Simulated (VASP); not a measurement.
Here is a VASP 6.6.1 calculation.

Contents of INCAR:

```
PREC = Accurate
ENCUT = 600
EDIFF = 1E-6
ISMEAR = 0
SIGMA = 0.1
LREAL = False
LASPH = True
NELM = 60
ALGO = Normal
ISIF = 3
LWAVE = False
LCHARG = False
GGA = PS
IBRION = 2
NSW = 100
EDIFFG = -0.01
```

The input KPOINTS:

```
Automatic mesh
0
Gamma
  18 18 18
```

The input POSCAR:

```
Br
1.0
    2.0935459286      1.2087093054      1.8081776268
   -2.0935459286      1.2087093054      1.8081776268
    0.0000000000     -2.4174186109      1.8081776268
Br
1
Direct
    0.5000000000      0.5000000000      0.5000000000
```

Potentials or basis: VASP PAW PBE potentials, release 64 (Br).

Command:

```console
$ cat potpaw_PBE.64/Br/POTCAR > POTCAR
$ mpirun -np 1 vasp_std > vasp.out
```

Task: Predict the relaxed volume.

Result: 27.56 Å³/atom.

Task: Estimate the relaxed cell.

Result: a = 3.021 Å, b = 3.021 Å, c = 3.021 Å, α = 90.01°, β = 90.01°, γ = 90.01°.

Task: Predict the band gap on the k mesh.

Result: Zero (an odd number of electrons rules out a gap without spin polarisation).

Task: Estimate the space group after relaxing (to 0.1 Å).

Result: Pm-3m (No. 221).

Step by step:
```tsv
step	energy change (eV)	largest force (eV/Å)	pressure (GPa)	volume (Å³)
1	0.0000	0.0000	0.05	27.45
2	-0.0001	0.0000	-0.03	27.49
3	-0.0003	0.0000	-0.11	27.58
4	-0.0005	0.0000	-0.34	27.76
5	-0.0006	0.0000	-0.32	27.75
6	-0.0007	0.0000	-0.26	27.73
7	-0.0009	0.0000	-0.17	27.68
8	-0.0011	0.0000	-0.05	27.57
9	-0.0011	0.0000	-0.10	27.59
10	-0.0011	0.0000	-0.05	27.58
11	-0.0011	0.0000	-0.08	27.58
12	-0.0011	0.0000	-0.02	27.56
```

Caveat: the PAW data sets were made with another functional, which shifts forces and pressure a little; an odd number of electrons without spin polarisation forces a metal; a magnetic or distorted state may lie lower.

Cost: the PBEsol cell relaxation behind this took 3.1 min of wall time on one MPI rank of AMD EPYC 9R45 (Zen 5). The host was shared with other jobs.
